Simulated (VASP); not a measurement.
# GaAs (F-43m) in VASP: vibrations by perturbation theory with PBEsol

Aim: the vibrations by perturbation theory of GaAs with PBEsol.

All numbers are computed with VASP 6.6.1; they aren't measurements. Logs are shortened: lines on timing, memory, paths and dates and some standing lists are left out, and cuts for length are marked.

## (1) The cell of the first run

Symmetry: F-43m, No. 216, cubic system. The conventional cell has a = 5.658 Å, b = 5.658 Å, c = 5.658 Å, α = 90.00°, β = 90.00°, γ = 90.00°. Within 3.2 Å of Ga (site symmetry -43m) lie 4 As at 2.45 Å. As (site symmetry -43m) has 4 Ga at 2.45 Å within 3.2 Å.

## (2) Vibrations by perturbation theory, PBEsol

INCAR reads:

```
PREC     = Accurate       # precision mode
ENCUT    = 510            # plane-wave cutoff, eV
EDIFF    = 1E-8           # SCF threshold, eV
ISMEAR   = 0              # smearing method
SIGMA    = 0.01           # smearing width, eV
LREAL    = False          # projectors in reciprocal space
LASPH    = True           # aspherical terms in the spheres
NELM     = 120            # most SCF steps
ALGO     = Normal         # electronic algorithm
ISIF     = 2              # what is computed and relaxed
LWAVE    = False          # write WAVECAR
LCHARG   = False          # write CHGCAR
GGA      = PS             # functional
NBANDS   = 21             # bands
IBRION   = 8              # ionic algorithm
NSW      = 1              # ionic steps
LEPSILON = True           # dielectric tensor by DFPT
GGA_COMPAT= False
```

KPOINTS reads:

```
regular mesh
0
Gamma
  8 8 8
```

POSCAR reads:

```
GaAs
1.0
    0.0000000000      2.8289763854      2.8289763854
    2.8289763854      0.0000000000      2.8289763854
    2.8289763854      2.8289763854      0.0000000000
Ga As
1 1
Direct
    0.0000000000      0.0000000000      0.0000000000
    0.7500000000      0.7500000000      0.7500000000
```

Potentials or basis: VASP PAW PBE potentials, release 64 (Ga_d, As_d).

The run is started by

```
$ cat potpaw_PBE.64/Ga_d/POTCAR potpaw_PBE.64/As_d/POTCAR > POTCAR
$ mpirun -np 1 vasp_std > vasp.out
```

OUTCAR:

```text
PREC = Accurate
   ENCUT = 510
   EDIFF = 1E-8
   ISMEAR = 0
   LREAL = False
   LASPH = True
   NELM = 120
   ISIF = 2
   GGA = PS
   IBRION = 8
   NSW = 1
   LEPSILON = True

 ion  position               nearest neighbor table
   1  0.000  0.000  0.000-   2 2.45   2 2.45   2 2.45   2 2.45
   2  0.750  0.750  0.750-   1 2.45   1 2.45   1 2.45   1 2.45

  LATTYP: Found a face centered cubic cell.
 ALAT       =     5.6579527708

  Lattice vectors:

 A1 = (   0.0000000000,   2.8289763854,   2.8289763854)
 A2 = (   2.8289763854,   0.0000000000,   2.8289763854)
 A3 = (   2.8289763854,   2.8289763854,   0.0000000000)

Analysis of symmetry for initial positions (statically):
=====================================================================
 Subroutine PRICEL returns:
 Original cell was already a primitive cell.

 Routine SETGRP: Setting up the symmetry group for a
 face centered cubic supercell.

 Subroutine GETGRP returns: Found 24 space group operations
 (whereof 24 operations were pure point group operations)
 out of a pool of 48 trial point group operations.

The static configuration has the point symmetry T_d .

Analysis of symmetry for dynamics (positions and initial velocities):
=====================================================================
 Subroutine PRICEL returns:
 Original cell was already a primitive cell.

 Routine SETGRP: Setting up the symmetry group for a
 face centered cubic supercell.

 Subroutine GETGRP returns: Found 24 space group operations
 (whereof 24 operations were pure point group operations)
 out of a pool of 48 trial point group operations.

The dynamic configuration has the point symmetry T_d .

 Subroutine INISYM returns: Found 24 space group operations
 (whereof 24 operations are pure point group operations),
 and found     1 'primitive' translations

----------------------------------------------------------------------------------------

                                     Primitive cell

  volume of cell :      45.2812

  direct lattice vectors                    reciprocal lattice vectors
     0.000000000  2.828976385  2.828976385    -0.176742373  0.176742373  0.176742373
     2.828976385  0.000000000  2.828976385     0.176742373 -0.176742373  0.176742373
     2.828976385  2.828976385  0.000000000     0.176742373  0.176742373 -0.176742373

  length of vectors
     4.000776772  4.000776772  4.000776772     0.306126770  0.306126770  0.306126770

  position of ions in fractional coordinates (direct lattice)
     0.000000000  0.000000000  0.000000000
     0.750000000  0.750000000  0.750000000

  ion indices of the primitive-cell ions
   primitive index   ion index
                 1           1
                 2           2

----------------------------------------------------------------------------------------

 KPOINTS: regular mesh

Automatic generation of k-mesh.
 Grid dimensions read from file:
 generate k-points for:    8    8    8

 Generating k-lattice:

  Cartesian coordinates                     Fractional coordinates (reciprocal lattice)
    -0.022092797  0.022092797  0.022092797     0.125000000  0.000000000  0.000000000
     0.022092797 -0.022092797  0.022092797     0.000000000  0.125000000  0.000000000
     0.022092797  0.022092797 -0.022092797     0.000000000  0.000000000  0.125000000

  Length of vectors
     0.038265846  0.038265846  0.038265846

  Shift w.r.t. Gamma in fractional coordinates (k-lattice)
     0.000000000  0.000000000  0.000000000

 Subroutine IBZKPT returns following result:
 ===========================================

 Found     29 irreducible k-points:

[... 691 lines left out ...]
 -----------------------------------------------------------------------------------
      0.00000      0.00000      0.00000        -0.000000     -0.000000     -0.000000
      4.24346      4.24346      4.24346         0.000000      0.000000      0.000000
 -----------------------------------------------------------------------------------
    total drift:                                0.000001      0.000001      0.000000

  FREE ENERGIE OF THE ION-ELECTRON SYSTEM (eV)
  ---------------------------------------------------
  free  energy   TOTEN  =        -9.1102420042 eV

  energy  without entropy=       -9.1102420042  energy(sigma->0) =       -9.11024200

 HEAD OF MICROSCOPIC STATIC DIELECTRIC TENSOR (INDEPENDENT PARTICLE, excluding Hartree and local field effects)
 ------------------------------------------------------
          40.464762    -0.000000     0.000000
          -0.000000    40.464762     0.000000
           0.000000    -0.000000    40.464762
 ------------------------------------------------------

 Free energy of the ion-electron system (eV)
  ---------------------------------------------------
  ---------------------------------------------------
  free energy    TOTEN  =        -5.03005388 eV

  energy without entropy =       -5.03005388

------------------------ aborting loop because EDIFF is reached ----------------------------------------

--------------------------------------- Ionic step        2  -------------------------------------------

------------------------ aborting loop because EDIFF is reached ----------------------------------------

--------------------------------------- Ionic step        3  -------------------------------------------

------------------------ aborting loop because EDIFF is reached ----------------------------------------

 PIEZOELECTRIC TENSOR FIELD DIRECTION 3  (e Angst)
 -----------------------------------------------------------------------------
    -0.00199  3.61638  0.00000           (  0.00000  0.00656  0.00000)
     3.61638 -0.00199  0.00000           (  0.00656  0.00000  0.00000)
     0.00000  0.00000  0.00189           (  0.00000  0.00000 -0.00000)

 PIEZOELECTRIC TENSOR FIELD DIRECTION 3  (C/m^2)
 -----------------------------------------------------------------------------
    -0.00070  1.27958  0.00000
     1.27958 -0.00070  0.00000
     0.00000  0.00000  0.00067

--------------------------------------- Ionic step        4  -------------------------------------------

------------------------ aborting loop because EDIFF is reached ----------------------------------------

[... ionic steps 5 to 6 ...]

--------------------------------------- Ionic step        7  -------------------------------------------

 Free energy of the ion-electron system (eV)
  ---------------------------------------------------
  ---------------------------------------------------
  free energy    TOTEN  =        -0.11672095 eV

  energy without entropy =       -0.11672095

------------------------ aborting loop because EDIFF is reached ----------------------------------------

 INTERNAL STRAIN TENSOR  FOR ION    2  DIRECTION 1   (eV/Angst):
 -----------------------------------------------------------------------------
    -0.01090  0.00000  0.00000
     0.00000  0.00764  6.23829
     0.00000  6.23829  0.00764

 MACROSCOPIC STATIC DIELECTRIC TENSOR (including local field effects in DFT)
 ------------------------------------------------------
          39.847769     0.000000     0.000000
          -0.000000    39.847769    -0.000000
           0.000000     0.000000    39.847769
 ------------------------------------------------------

 PIEZOELECTRIC TENSOR (including local field effects)  for field in x, y, z        (e  Angst)
          XX          YY          ZZ          XY          YZ          ZX
  --------------------------------------------------------------------------------
  x    -0.00000     0.00000    -0.00000     0.00000     3.62794     0.00000
  y    -0.00000     0.00000     0.00000     0.00000     0.00000     3.62794
  z     0.00000     0.00000     0.00000     3.62794     0.00000     0.00000

 PIEZOELECTRIC TENSOR (including local field effects)  for field in x, y, z        (C/m^2)
          XX          YY          ZZ          XY          YZ          ZX
  --------------------------------------------------------------------------------
  x    -0.00000     0.00000    -0.00000     0.00000     1.28367     0.00000
  y    -0.00000     0.00000     0.00000     0.00000     0.00000     1.28367
  z     0.00000     0.00000     0.00000     1.28367     0.00000     0.00000

 BORN EFFECTIVE CHARGES (including local field effects) (in |e|, cummulative output)
 ---------------------------------------------------------------------------------
 ion    1
    1     2.33488     0.00000     0.00000
    2     0.00000     2.33488     0.00000
    3     0.00000     0.00000     2.33488
 ion    2
    1    -2.33488     0.00000     0.00000
    2     0.00000    -2.33488     0.00000
    3     0.00000     0.00000    -2.33488

 INTERNAL STRAIN TENSOR FOR ION    2 for displacements in x,y,z  (eV/Angst):
          X           Y           Z          XY          YZ          ZX
  --------------------------------------------------------------------------------
  x    -0.00000     0.00000     0.00000     0.00000     6.23829     0.00000
  y     0.00000     0.00000     0.00000     0.00000     0.00000     6.23829
  z     0.00000     0.00000    -0.00000     6.23829     0.00000     0.00000

 SECOND DERIVATIVES (NOT SYMMETRIZED)
 ------------------------------------
               1X          1Y          1Z          2X          2Y          2Z
  1X    -9.088607    0.000000    0.000000    9.088607    0.000000    0.000000
  1Y     0.000000   -9.088607    0.000000    0.000000    9.088607    0.000000
  1Z     0.000000    0.000000   -9.088607    0.000000    0.000000    9.088607
  2X     9.239552    0.000000    0.000000   -9.239552    0.000000    0.000000
  2Y     0.000000    9.239552    0.000000    0.000000   -9.239552    0.000000
  2Z     0.000000    0.000000    9.239552    0.000000    0.000000   -9.239552

 Eigenvectors and eigenvalues of the dynamical matrix
 ----------------------------------------------------

   1 f  =    7.873966 THz    49.473588 2PiTHz  262.647236 cm-1    32.564092 meV
             X         Y         Z           dx          dy          dz
      0.000000  0.000000  0.000000     0.716838    0.000000    0.000000
      4.243465  4.243465  4.243465    -0.697239    0.000000    0.000000
[... 21 lines left out ...]
   6 f/i=    0.032412 THz     0.203651 2PiTHz    1.081148 cm-1     0.134045 meV
             X         Y         Z           dx          dy          dz
      0.000000  0.000000  0.000000     0.418017    0.207628   -0.517972
      4.243465  4.243465  4.243465     0.429767    0.213465   -0.532532

--------------------------------------------------------------------------------------------------------

 MACROSCOPIC STATIC DIELECTRIC TENSOR IONIC CONTRIBUTION
 ------------------------------------------------------
           2.377238     0.000000     0.000000
           0.000000     2.377238     0.000000
           0.000000     0.000000     2.377238
 ------------------------------------------------------

 ELASTIC MODULI CONTR FROM IONIC RELAXATION (kBar)
 Direction    XX          YY          ZZ          XY          YZ          ZX
 --------------------------------------------------------------------------------
 XX          -0.0000     -0.0000      0.0000     -0.0000      0.0000     -0.0000
 YY          -0.0000     -0.0000     -0.0000     -0.0000     -0.0000     -0.0000
 ZZ           0.0000     -0.0000     -0.0000      0.0000     -0.0000     -0.0000
 XY          -0.0000     -0.0000      0.0000   -148.3033      0.0000      0.0000
 YZ           0.0000     -0.0000     -0.0000      0.0000   -148.3033      0.0000
 ZX          -0.0000     -0.0000     -0.0000      0.0000      0.0000   -148.3033
 --------------------------------------------------------------------------------

 PIEZOELECTRIC TENSOR IONIC CONTR  for field in x, y, z        (C/m^2)
          XX          YY          ZZ          XY          YZ          ZX
  --------------------------------------------------------------------------------
  x     0.00000    -0.00000    -0.00000     0.00000    -0.55871     0.00000
  y    -0.00000    -0.00000    -0.00000     0.00000     0.00000    -0.55871
  z    -0.00000    -0.00000     0.00000    -0.55871     0.00000     0.00000
```

Wall time 29 min (1 thread of Intel Xeon Platinum 8259CL at 2.50GHz (Skylake/Cascade Lake), shared host); peak memory 0.36 GiB.

What came out:

```yaml
Electronic_dielectric_tensor_diagonal: 39.85
Born_charges_mean_of_the_diagonal: Ga +2.33; As -2.33 e
Highest_phonon_frequency_at_Γ_LO-TO_splitting_left_out: 263 cm⁻¹
```

Phonon frequencies in cm⁻¹ (negative: imaginary):
```tsv
q point	frequencies
(0.000, 0.000, 0.000)	-1 -1 -1 263 263 263
```

Electronic dielectric tensor:
```
39.85  0.00  0.00
 0.00 39.85  0.00
 0.00  0.00 39.85
```

Born effective charge tensors (e):
atom 1, Ga
```
2.33 0.00 0.00
0.00 2.33 0.00
0.00 0.00 2.33
```
atom 2, As
```
-2.33  0.00  0.00
 0.00 -2.33  0.00
 0.00  0.00 -2.33
```
